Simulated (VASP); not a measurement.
MgSi: relaxation of cell and atoms with PBEsol

The system is MgSi.

```xyz
4
Lattice="5.3304 -1.4828 0.0000 5.3304 1.4828 0.0000 -1.6527 0.0000 4.4806" Properties=species:S:1:pos:R:3 pbc="T T T"
Si    3.4431    0.0000    0.7096
Si    5.5650    0.0000    3.7710
Mg    0.6088    0.0000    1.4071
Mg    8.3993    0.0000    3.0735
```

| Item | Value |
| --- | --- |
| Program | VASP 6.6.1 |
| Task | relaxation of cell and atoms |
| Functional | PBEsol |
| Potentials or basis | VASP PAW PBE potentials, release 64 (Si, Mg) |
| Cutoff | 600 eV |
| k mesh | 9 × 9 × 6 |
| Occupations | fermi-dirac, width 0.05 eV |
| Spin | no spin polarisation |
| Target pressure | 30 GPa |
| Dipole correction | no |
| Further INCAR settings | ALGO = Normal; EDIFF = 1e-07; IBRION = 2; EDIFFG = -0.005; NSW = 80; ISIF = 3 |

```json
{
  "Relaxed volume": "13.39 Å³/atom",
  "Relaxed cell": "a = 4.937 Å, b = 4.937 Å, c = 4.410 Å, α = 110.20°, β = 110.20°, γ = 32.28°",
  "Space group after relaxing (to 0.1 Å)": "C2/m (No. 12)",
  "Energy change on relaxing (the run minimises the enthalpy)": "+295.4 meV/atom",
  "Ionic steps": "23",
  "Pressure after relaxing": "30.1 GPa",
  "Band gap on the k mesh": "zero (bands 6 and 7 overlap by 5.24 eV)"
}
```

Forces in eV/Å, atoms in the order of the input:
```
Si   0.000  0.000 -0.001
Si   0.000  0.000  0.001
Mg   0.002  0.000 -0.001
Mg  -0.002  0.000  0.001
```

Step by step:
```
step  energy change (eV)  largest force (eV/Å)  pressure (GPa)  volume (Å³)
   1              0.0000                0.1722           -0.99        70.83
   2              6.0867                3.1481          106.75        41.19
   3              1.0252                0.7919           27.49        54.76
   4              1.1353                0.8556           29.47        54.14
   5              1.1920                0.8880           30.48        53.84
   6              1.2072                0.2027           30.71        53.50
   7              1.2178                0.2571           30.82        53.43
   8              1.1256                0.1592           29.28        53.89
   9              1.1146                0.1488           29.09        53.94
  10              1.1802                0.1062           30.26        53.57
  11              1.1892                0.1177           30.41        53.53
  12              1.1773                0.0384           30.08        53.58
  13              1.1748                0.0453           30.00        53.59
  14              1.1716                0.0340           29.93        53.60
  15              1.1695                0.0276           29.87        53.61
  16              1.1875                0.0219           30.18        53.52
  17              1.1884                0.0219           30.20        53.51
  18              1.1851                0.0182           30.13        53.53
  19              1.1752                0.0148           29.94        53.58
  20              1.1779                0.0108           29.99        53.57
  21              1.1770                0.0081           29.98        53.57
  22              1.1755                0.0047           29.95        53.58
  23              1.1815                0.0022           30.05        53.55
```

Final structure:
```yaml
crystal:
  lattice:
    - [4.74162, -1.37212, -0.06623]
    - [4.74162, 1.37212, -0.06623]
    - [-1.52764, 0.00000, 4.13657]
  atoms:
    - { symbol: Si, position: [0.35388, 0.35388, 0.16974] }
    - { symbol: Si, position: [0.64612, 0.64612, 0.83026] }
    - { symbol: Mg, position: [0.10949, 0.10949, 0.31155] }
    - { symbol: Mg, position: [0.89051, 0.89051, 0.68845] }
```

Levels at points of the mesh, in eV from the Fermi level:
```tsv
k point	band 2	band 3	band 4	band 5	band 6	band 7	band 8	band 9	band 10
(0.00, 0.00, 0.00)	-6.86	-5.95	-3.84	-3.62	-0.92	-0.49	4.78	6.89	7.21
(0.00, 0.00, 0.50)	-9.83	-5.79	-5.12	-1.52	0.21	4.67	5.11	5.41	6.54
```

Run time: 64 min on 1 thread of Oxide Virtual Turin-like Processor (shared host), peak memory 0.38 GiB.

Caveat: the cell is relaxed towards a set pressure, so the run minimises the enthalpy, not the energy; the volume moved by over 15 % at a fixed basis, so the end points are rough; the PAW data sets were made with another functional, which shifts forces and pressure a little.
